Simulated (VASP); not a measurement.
Write the native input for VASP 6.6.1 that does the following.

- Task: single point
- Functional: PBE
- Potentials or basis: VASP PAW PBE potentials, release 64 (Sn_d, Se)
- Cutoff: 500 eV
- k mesh: 2 × 6 × 6
- Occupations: fermi-dirac, width 0.1 eV
- Spin: no spin polarisation
- Dipole correction: no
- Further INCAR settings: ALGO = Normal; EDIFF = 1e-06; NBANDS = 50

The structure of SnSe lies in POSCAR:

```
SnSe
1.0
   11.0810158124      0.0000000000      0.0000000000
    0.0000000000      4.0538247330      0.0000000000
    0.0000000000      0.0000000000      4.0849820969
Sn Se
4 4
Direct
    0.1161590888      0.2500000000      0.0000315258
    0.3838409112      0.7500000000      0.5000315258
    0.6161590888      0.2500000000      0.4999684742
    0.8838409112      0.7500000000      0.9999684742
    0.3607565859      0.2500000000     -0.0001247571
    0.1392434141      0.7500000000      0.4998752429
    0.8607565859      0.2500000000      0.5001247571
    0.6392434141      0.7500000000      1.0001247571
```

The input as run:

INCAR

```
SYSTEM = SnSe
ALGO = Normal
EDIFF = 1E-6
ENCUT = 500
GGA = PE
GGA_COMPAT = .FALSE.
ISIF = 2
ISMEAR = -1
LASPH = .TRUE.
LCHARG = .FALSE.
LREAL = .FALSE.
LWAVE = .FALSE.
NBANDS = 50
NELM = 120
PREC = Accurate
SIGMA = 0.1
```

KPOINTS

```
k-points
0
G
  2 6 6
  0 0 0
```

Potentials or basis: VASP PAW PBE potentials, release 64 (Sn_d, Se).

Launch:

```console
$ cat potpaw_PBE.64/Sn_d/POTCAR potpaw_PBE.64/Se/POTCAR > POTCAR
$ mpirun -np 1 vasp_std > vasp.out
```

Results of the run:

```json
{
  "Pressure": "10.0 GPa",
  "Largest force": "0.007 eV/Å",
  "Band gap on the k mesh": "zero (filled and empty bands touch)"
}
```

Caveat: the cell stands under pressure; semilocal functionals underestimate gaps, and a narrow one can read as zero; spin-orbit coupling is left out, which moves the levels of the heavy elements.

It took 5.4 min on 1 thread of Oxide Virtual Turin-like Processor, with other jobs on the host, peak memory 0.34 GiB.
